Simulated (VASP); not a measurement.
# HO (Fm-3m) in VASP: notebook

HO is run at these levels: PBE, PBE+D3(BJ); tasks: single point.

Program: VASP 6.6.1. These are calculated values, not measurements. Logs are shortened: lines on timing, memory, paths and dates and some standing lists are left out, and cuts for length are marked.

### Step 1. The cell of the first run

Symmetry: Fm-3m, No. 225, cubic system. Conventional cell: a = 3.806 Å, b = 3.806 Å, c = 3.806 Å, α = 90.00°, β = 90.00°, γ = 90.00°. O (site symmetry m-3m) has 6 H at 1.90 Å within 2.5 Å. H (site symmetry m-3m) has 6 O at 1.90 Å within 2.5 Å.

### Step 2. Single point, PBE

INCAR reads:

```
SYSTEM = HO
PREC = Accurate
ENCUT = 600
EDIFF = 1E-6
ISMEAR = -1
SIGMA = 0.1
LREAL = .False.
LASPH = .True.
NELM = 120
ALGO = Normal
ISIF = 2
LWAVE = .False.
LCHARG = .False.
GGA = PE
NBANDS = 10
GGA_COMPAT = .False.
```

KPOINTS reads:

```
Automatic mesh
0
Gamma
  8 8 8
  0 0 0
```

POSCAR reads:

```
HO
1.0
    0.0000000000      1.9030770000      1.9030770000
    1.9030770000      0.0000000000      1.9030770000
    1.9030770000      1.9030770000      0.0000000000
O H
1 1
Direct
    0.5000000000      0.5000000000      0.5000000000
    0.0000000000      0.0000000000      0.0000000000
```

Potentials or basis: VASP PAW PBE potentials, release 64 (O, H).

Command:

```console
$ cat potpaw_PBE.64/O/POTCAR potpaw_PBE.64/H/POTCAR > POTCAR
$ mpirun -np 1 vasp_std > vasp.out
```

OUTCAR:

```text
SYSTEM = HO
   PREC = Accurate
   ENCUT = 600
   EDIFF = 1E-6
   ISMEAR = -1
   LREAL = .False.
   LASPH = .True.
   NELM = 120
   ISIF = 2
   GGA = PE

 ion  position               nearest neighbor table
   1  0.500  0.500  0.500-
   2  0.000  0.000  0.000-

  LATTYP: Found a face centered cubic cell.
 ALAT       =     3.8061540000

  Lattice vectors:

 A1 = (   0.0000000000,   1.9030770000,   1.9030770000)
 A2 = (   1.9030770000,   0.0000000000,   1.9030770000)
 A3 = (   1.9030770000,   1.9030770000,   0.0000000000)

Analysis of symmetry for initial positions (statically):
=====================================================================
 Subroutine PRICEL returns:
 Original cell was already a primitive cell.

 Routine SETGRP: Setting up the symmetry group for a
 face centered cubic supercell.

 Subroutine GETGRP returns: Found 48 space group operations
 (whereof 48 operations were pure point group operations)
 out of a pool of 48 trial point group operations.

The static configuration has the point symmetry O_h .

Analysis of symmetry for dynamics (positions and initial velocities):
=====================================================================
 Subroutine PRICEL returns:
 Original cell was already a primitive cell.

 Routine SETGRP: Setting up the symmetry group for a
 face centered cubic supercell.

 Subroutine GETGRP returns: Found 48 space group operations
 (whereof 48 operations were pure point group operations)
 out of a pool of 48 trial point group operations.

The dynamic configuration has the point symmetry O_h .

 Subroutine INISYM returns: Found 48 space group operations
 (whereof 48 operations are pure point group operations),
 and found     1 'primitive' translations

----------------------------------------------------------------------------------------

                                     Primitive cell

  volume of cell :      13.7848

  direct lattice vectors                    reciprocal lattice vectors
     0.000000000  1.903077000  1.903077000    -0.262732407  0.262732407  0.262732407
     1.903077000  0.000000000  1.903077000     0.262732407 -0.262732407  0.262732407
     1.903077000  1.903077000  0.000000000     0.262732407  0.262732407 -0.262732407

  length of vectors
     2.691357304  2.691357304  2.691357304     0.455065877  0.455065877  0.455065877

  position of ions in fractional coordinates (direct lattice)
     0.500000000  0.500000000  0.500000000
     0.000000000  0.000000000  0.000000000

  ion indices of the primitive-cell ions
   primitive index   ion index
                 1           1
                 2           2

----------------------------------------------------------------------------------------

 KPOINTS: Automatic mesh

Automatic generation of k-mesh.
 Grid dimensions read from file:
 generate k-points for:    8    8    8

 Generating k-lattice:

  Cartesian coordinates                     Fractional coordinates (reciprocal lattice)
    -0.032841551  0.032841551  0.032841551     0.125000000  0.000000000  0.000000000
     0.032841551 -0.032841551  0.032841551     0.000000000  0.125000000  0.000000000
     0.032841551  0.032841551 -0.032841551     0.000000000  0.000000000  0.125000000

  Length of vectors
     0.056883235  0.056883235  0.056883235

  Shift w.r.t. Gamma in fractional coordinates (k-lattice)
     0.000000000  0.000000000  0.000000000

 Subroutine IBZKPT returns following result:
 ===========================================

 Found     29 irreducible k-points:

 Following reciprocal coordinates:
            Coordinates               Weight
  0.000000  0.000000  0.000000      1.000000
  0.125000  0.000000  0.000000      8.000000
  0.250000  0.000000  0.000000      8.000000
  0.375000  0.000000  0.000000      8.000000
  0.500000  0.000000  0.000000      4.000000
  0.125000  0.125000  0.000000      6.000000
[... 16 lines left out ...]
  0.500000  0.250000  0.125000     48.000000
 -0.375000  0.250000  0.125000     24.000000
 [... further k-points ...]
   k-points           NKPTS =     29   k-points in BZ     NKDIM =     29   number of bands    NBANDS=     10
   number of dos      NEDOS =    301   number of ions     NIONS =      2
   total plane-waves  NPLWV =  13824
   dimension x,y,z NGX =    24 NGY =   24 NGZ =   24
   dimension x,y,z NGXF=    48 NGYF=   48 NGZF=   48
   ions per type =               1   1
   NGX,Y,Z   is equivalent  to a cutoff of  14.82, 14.82, 14.82 a.u.
   NGXF,Y,Z  is equivalent  to a cutoff of  29.65, 29.65, 29.65 a.u.
 SYSTEM =  HO
   PREC   = accura    normal or accurate (medium, high low for compatibility)
   ISTART =      0    job   : 0-new  1-cont  2-samecut
   ICHARG =      2    charge: 1-file 2-atom 10-const
   ISPIN  =      1    spin polarized calculation?
   LNONCOLLINEAR =      F non collinear calculations
   LSORBIT =      F    spin-orbit coupling
   LASPH  =      T    aspherical Exc in radial PAW
   ENCUT  =  600.0 eV  44.10 Ry    6.64 a.u.   5.38  5.38  5.38*2*pi/ulx,y,z
   NELM   =    120;   NELMIN=  2; NELMDL= -5     # of ELM steps
   EDIFF  = 0.1E-05   stopping-criterion for ELM
   LREAL  =      F    real-space projection
   EDIFFG = 0.1E-04   stopping-criterion for IOM
   NSW    =      0    number of steps for IOM
   IBRION =     -1    ionic relax: 0-MD 1-quasi-New 2-CG
   NFREE  =      0    steps in history (QN), initial steepest desc. (CG)
   ISIF   =      2    stress and relaxation
   ISYM   =      2    0-nonsym 1-usesym 2-fastsym
   POTIM  = 0.5000    time-step for ionic-motion
   TEBEG  =    0.0;   TEEND  =   0.0 temperature during run
   PSTRESS=    0.0 pullay stress
   NELECT =       7.0000    total number of electrons
   NUPDOWN=      -1.0000    fix difference up-down
   EMIN   =  10.00;   EMAX   =-10.00  energy-range for DOS
   EFERMI =   0.00;   METHOD = LEGACY
   ISMEAR =    -1;   SIGMA  =   0.10  broadening in eV -4-tet -1-fermi 0-gaus
   EFERMI_NEDOS =   21; number of points for ismear=-14 and -15
   IALGO  =     38    algorithm
   IMIX   =      4    mixing-type and parameters
     AMIX     =   0.40;   BMIX     =  1.00
     AMIX_MAG =   1.60;   BMIX_MAG =  1.00
  volume/ion in A,a.u.               =       6.89        46.51
  Fermi-wavevector in a.u.,A,eV,Ry     =   1.306094  2.468160 23.209933  1.705882
  Thomas-Fermi vector in A             =   2.436919
   LORBIT       =      0    0 simple, 1 ext, 2 COOP (PROOUT), +10 PAW based schemes
   GGA     = PE    functional components
   LHFCALC =     F    Hartree Fock is set to
   AEXX    =    0.0000 exact exchange contribution
   IVDW    =     0    specifies the selected vdW correction
   LEPSILON=     F    determine dielectric tensor
   LRPA    =     F    only Hartree local field effects (RPA)
 non-spin polarized calculation
  energy-cutoff  :      600.00
  volume of cell :       13.78
 maximum number of plane-waves:       477
 NGX is ok and might be reduce to    24
   NGX = 11   NGY = 11   NGZ = 11

 number of electron       6.9999999 magnetization

 Free energy of the ion-electron system (eV)
  ---------------------------------------------------
  ext. energy  EPLUGINS =         0.00000000
  ---------------------------------------------------
  free energy    TOTEN  =        -5.83162626 eV

  energy without entropy =       -5.76189173  energy(sigma->0) =       -5.79675899

 E-fermi :  -0.3727     XC(G=0): -10.5643

 val. band max:       -0.4156782694   @ k =   0.3750   0.1250   0.0000
 cond. band min:      -0.3630984819   @ k =   0.3750   0.1250   0.0000
 fundamental gap:      0.0525797875
 Fermi energy:        -0.3727463389

 k-point     1 :       0.0000    0.0000    0.0000
  band No.  band energies     occupation
      1     -18.5201      2.00000
      2       0.2005      0.00646
      3       0.2005      0.00646
      4       0.2005      0.00646
      5       1.9379      0.00000
      6      23.6632      0.00000
      7      25.3434      0.00000
      8      25.3434      0.00000
      9      25.3434      0.00000
     10      28.9959      0.00000

 k-point     2 :       0.1250    0.0000    0.0000
  band No.  band energies     occupation
      1     -18.2781      2.00000
      2      -1.4130      1.99994
      3       0.1419      0.01157
      4       0.1419      0.01157
      5       3.3205      0.00000
      6      20.9923      0.00000
      7      23.5995      0.00000
      8      25.0761      0.00000
      9      25.0761      0.00000
     10      28.4649      0.00000

 k-point     3 :       0.2500    0.0000    0.0000
  band No.  band energies     occupation
      1     -17.6287      2.00000
      2      -3.6429      2.00000
      3       0.0053      0.04461
      4       0.0053      0.04461
      5       4.9510      0.00000
      6      17.0664      0.00000
      7      23.0041      0.00000
      8      23.4918      0.00000
      9      23.4918      0.00000
     10      29.6529      0.00000

 k-point     4 :       0.3750    0.0000    0.0000
  band No.  band energies     occupation
      1     -16.8485      2.00000
      2      -5.4846      2.00000
      3      -0.1245      0.15423
      4      -0.1245      0.15423
      5       6.1530      0.00000
      6      14.3627      0.00000
      7      22.0667      0.00000
      8      22.0667      0.00000
      9      23.2160      0.00000
     10      32.5170      0.00000
[... 222 lines left out ...]
 k-point    22 :       0.3750    0.2500    0.1250
  band No.  band energies     occupation
      1     -17.1345      2.00000
      2      -3.9292      2.00000
      3      -0.9110      1.99085
      4      -0.2572      0.47885
      5       4.9125      0.00000
      6      17.1001      0.00000
      7      18.6083      0.00000
      8      23.4802      0.00000
      9      26.4192      0.00000
     10      29.3591      0.00000

 k-point    23 :       0.5000    0.2500    0.1250
  band No.  band energies     occupation
      1     -16.4941      2.00000
      2      -4.8763      2.00000
      3      -1.4115      1.99994
      4      -0.5390      1.68115
      5       5.1778      0.00000
      6      15.7683      0.00000
      7      18.3673      0.00000
      8      22.6083      0.00000
      9      28.0957      0.00000
     10      30.4157      0.00000

 k-point    24 :      -0.3750    0.2500    0.1250
  band No.  band energies     occupation
      1     -16.1947      2.00000
      2      -5.3100      2.00000
      3      -1.5524      1.99998
      4      -0.7121      1.93498
      5       5.2628      0.00000
      6      15.2021      0.00000
      7      18.5800      0.00000
      8      22.2750      0.00000
      9      28.8512      0.00000
     10      30.9553      0.00000

 [... further k-points ...]

------------------------ aborting loop because EDIFF is reached ----------------------------------------

  FORCE on cell =-STRESS in cart. coord.  units (eV):
  Direction    XX          YY          ZZ          XY          YZ          ZX
  --------------------------------------------------------------------------------------
  -------------------------------------------------------------------------------------
  Total       -2.2983374     -2.2983374     -2.2983374     -0.0000000      0.0000000     -0.0000000
  in kB     -267.1316142   -267.1316142   -267.1316142     -0.0000000      0.0000000     -0.0000000
  external PRESSURE =    -267.1316142 kB  Pullay stress =       0.0000000 kB

 VOLUME and BASIS-vectors are now :
 -----------------------------------------------------------------------------
  energy-cutoff  :      600.00
  volume of cell :       13.78
      direct lattice vectors                 reciprocal lattice vectors
     0.000000000  1.903077000  1.903077000    -0.262732407  0.262732407  0.262732407
     1.903077000  0.000000000  1.903077000     0.262732407 -0.262732407  0.262732407
     1.903077000  1.903077000  0.000000000     0.262732407  0.262732407 -0.262732407

 POSITION                                       TOTAL-FORCE (eV/Angst)
 -----------------------------------------------------------------------------------
      1.90308      1.90308      1.90308         0.000000      0.000000      0.000000
      0.00000      0.00000      0.00000        -0.000000      0.000000     -0.000000
 -----------------------------------------------------------------------------------
    total drift:                               -0.000000     -0.000000      0.000000

  FREE ENERGIE OF THE ION-ELECTRON SYSTEM (eV)
  ---------------------------------------------------
  free  energy   TOTEN  =        -5.8316262607 eV

  energy  without entropy=       -5.7618917261  energy(sigma->0) =       -5.79675899
```

Wall time 12 s (1 thread of AMD EPYC 7R13, shared host); peak memory 0.1 GiB.

What came out:

| Quantity | Value |
| --- | --- |
| Free energy | -5.8316 eV |
| Pressure | -26.7 GPa |
| Band gap on the k mesh | zero (an odd number of electrons rules out a gap without spin polarisation) |

Caveat: the cell stands under tension; an odd number of electrons without spin polarisation forces a metal; a magnetic or distorted state may lie lower.

### Step 3. Single point, PBE+D3(BJ)

INCAR reads:

```
SYSTEM = HO
ALGO = Normal
EDIFF = 1E-6
ENCUT = 600
GGA = PE
GGA_COMPAT = .False.
ISIF = 2
ISMEAR = -1
IVDW = 12
LASPH = .True.
LCHARG = .True.
LELF = .True.
LREAL = .False.
LVHAR = .True.
LWAVE = .False.
NBANDS = 10
NELM = 120
PREC = Accurate
SIGMA = 0.1
```

KPOINTS reads:

```
k-points
0
Gamma
  8 8 8
  0 0 0
```

POSCAR is that of step 2.

Potentials or basis: VASP PAW PBE potentials, release 64 (O, H).

Command:

```console
$ cat potpaw_PBE.64/O/POTCAR potpaw_PBE.64/H/POTCAR > POTCAR
$ mpirun -np 1 vasp_std > vasp.out
```

It took 13 s on 1 thread of AMD EPYC 7R13, shared host; peak memory 0.11 GiB.

It converged, with:

| Quantity | Value |
| --- | --- |
| Free energy | -6.0482 eV |
| Pressure | -29.2 GPa |
| Band gap on the k mesh | zero (an odd number of electrons rules out a gap without spin polarisation) |
| Dispersion energy per atom | -0.108 eV |

Levels at points of the mesh, in eV from the Fermi level:
```tsv
k point	band 1	band 2	band 3	band 4	band 5	band 6	band 7	band 8
(0.00, 0.00, 0.00)	-18.15	0.57	0.57	0.57	2.31	24.04	25.72	25.72
(0.50, 0.00, 0.00)	-16.09	-5.87	0.20	0.20	7.02	13.72	21.93	21.93
(0.50, 0.50, 0.00)	-15.60	-3.62	-0.86	-0.86	1.77	17.07	18.63	25.14
```

Caveat: three body term missing; the cell stands under tension; an odd number of electrons without spin polarisation forces a metal; a magnetic or distorted state may lie lower.

### Step 4. Single point, PBE

INCAR reads:

```
SYSTEM = HO
ALGO     = Normal         ! electronic algorithm
EDIFF    = 1E-6           ! SCF threshold, eV
ENCUT    = 600            ! plane-wave cutoff, eV
GGA      = PE             ! functional
GGA_COMPAT= .False.      
ISIF     = 2              ! what is computed and relaxed
ISMEAR   = -5             ! smearing method
LASPH    = .True.         ! aspherical terms in the spheres
LCHARG   = .False.        ! write CHGCAR
LREAL    = .False.        ! projectors in reciprocal space
LWAVE    = .False.        ! write WAVECAR
NBANDS   = 10             ! bands
NELM     = 120            ! most SCF steps
PREC     = Accurate       ! precision mode
SIGMA    = 0.1            ! smearing width, eV
```

KPOINTS is that of step 3.

POSCAR is that of step 3.

Command:

```console
$ cat potpaw_PBE.64/O/POTCAR potpaw_PBE.64/H/POTCAR > POTCAR
$ mpirun -np 1 vasp_std > vasp.out
```

Run time: 9.7 s. Hardware: 1 thread of AMD EPYC 7R13, shared host; peak memory 0.1 GiB.

Results (log left out):

| Property | Result |
| --- | --- |
| Free energy | -5.7960 eV |
| Pressure | -27.3 GPa |
| Band gap on the k mesh | zero (an odd number of electrons rules out a gap without spin polarisation) |

Levels at points of the mesh, in eV from the Fermi level:
```csv
k point,band 1,band 2,band 3,band 4,band 5,band 6,band 7,band 8
"(0.00, 0.00, 0.00)",-18.11,0.61,0.61,0.61,2.36,24.08,25.76,25.76
"(0.50, 0.00, 0.00)",-16.06,-5.82,0.23,0.23,7.06,13.76,21.97,21.97
"(0.50, 0.50, 0.00)",-15.57,-3.58,-0.82,-0.82,1.82,17.11,18.67,25.19
```

Caveat: the cell stands under tension; an odd number of electrons without spin polarisation forces a metal; a magnetic or distorted state may lie lower; tetrahedron occupations give inexact forces and stress in metals.

### Step 5. The runs side by side

```tsv
level	smearing	gap on the mesh (eV)	pressure (GPa)
PBE	fermi-dirac 0.1 eV	none	-26.7
PBE+D3(BJ)	fermi-dirac 0.1 eV	none	-29.2
PBE	tetrahedron	none	-27.3
```

Alike in all rows: task single point; potentials or basis VASP PAW PBE potentials, release 64 (O, H); no spin polarisation; cell as given; k mesh 8 × 8 × 8; cutoff (eV) 600.

The pressure there spans -29.2 GPa (PBE+D3(BJ)) to -26.7 GPa (PBE); a positive pressure means that this level wants a larger cell, a negative one a smaller.

Caveats: the cell stands under tension; an odd number of electrons without spin polarisation forces a metal; a magnetic or distorted state may lie lower; three body term missing (at least some runs); tetrahedron occupations give inexact forces and stress in metals (at least some runs).

Total energies depend on the potentials used, so only differences within one code and one set of settings carry meaning.
